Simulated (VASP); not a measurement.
Wanted: the native input for a VASP 6.6.1 run.

```
Task                   : single point
Functional             : PBE
Potentials or basis    : VASP PAW PBE potentials, release 64 (Co_sv, O)
Cutoff                 : 700 eV
k mesh                 : 12 × 12 × 8
Occupations            : gaussian, width 0.02 eV
Spin                   : no spin polarisation
Hubbard terms          : Co d U = 3.32 eV
Dipole correction      : no
Further INCAR settings : ALGO = Normal; EDIFF = 1e-06; NBANDS = 31
```

The structure of CoO lies in POSCAR:

```
CoO
1.0
    3.1099945203      0.0000000000      0.0000000000
   -1.5549972602      2.6933342602      0.0000000000
    0.0000000000      0.0000000000      5.0853846395
Co O
2 2
Direct
    0.0000000000      0.0000000000      0.0034741400
    0.3333333333      0.6666666667      0.5033624100
    0.0000000000      0.0000000000      0.3716088500
    0.3333333333      0.6666666667      0.8715556000
```

One way to write it, as run:

INCAR

```
SYSTEM = CoO
PREC     = Accurate       ! precision mode
ENCUT    = 700            ! plane-wave cutoff, eV
EDIFF    = 1E-6           ! SCF threshold, eV
ISMEAR   = 0              ! smearing method
SIGMA    = 0.02           ! smearing width, eV
LREAL    = .FALSE.        ! projectors in reciprocal space
LASPH    = .TRUE.         ! aspherical terms in the spheres
NELM     = 200            ! most SCF steps
ALGO     = Normal         ! electronic algorithm
ISIF     = 2              ! what is computed and relaxed
LWAVE    = .FALSE.        ! write WAVECAR
LCHARG   = .FALSE.        ! write CHGCAR
LMAXMIX  = 4              ! l up to which the mixer works
LDAU     = .TRUE.         ! DFT+U
LDAUTYPE = 2            
LDAUL    = 2 -1           ! shell
LDAUU    = 3.32 0         ! U, eV
LDAUJ    = 0 0          
LDAUPRINT= 1            
GGA      = PE             ! functional
NBANDS   = 31             ! bands
GGA_COMPAT= .FALSE.
```

KPOINTS

```
Automatic mesh
0
G
  12 12 8
  0 0 0
```

Potentials or basis: VASP PAW PBE potentials, release 64 (Co_sv, O).

Run with:

```console
$ cat potpaw_PBE.64/Co_sv/POTCAR potpaw_PBE.64/O/POTCAR > POTCAR
$ mpirun -np 1 vasp_std > vasp.out
```

Results of the run:

* Pressure: -4.1 GPa
* Largest force: 0.078 eV/Å
* Band gap on the k mesh: zero (bands 23 and 24 overlap by 1.55 eV)

Caveat: the stress differs along the axes, from -8 to 4 GPa; the run has no spin polarisation; U without spin polarisation on a metal has little footing.

Run time: 5.8 min on 1 thread of AMD EPYC 7R13 Processor (Zen 3), on a shared host, peak memory 0.31 GiB.
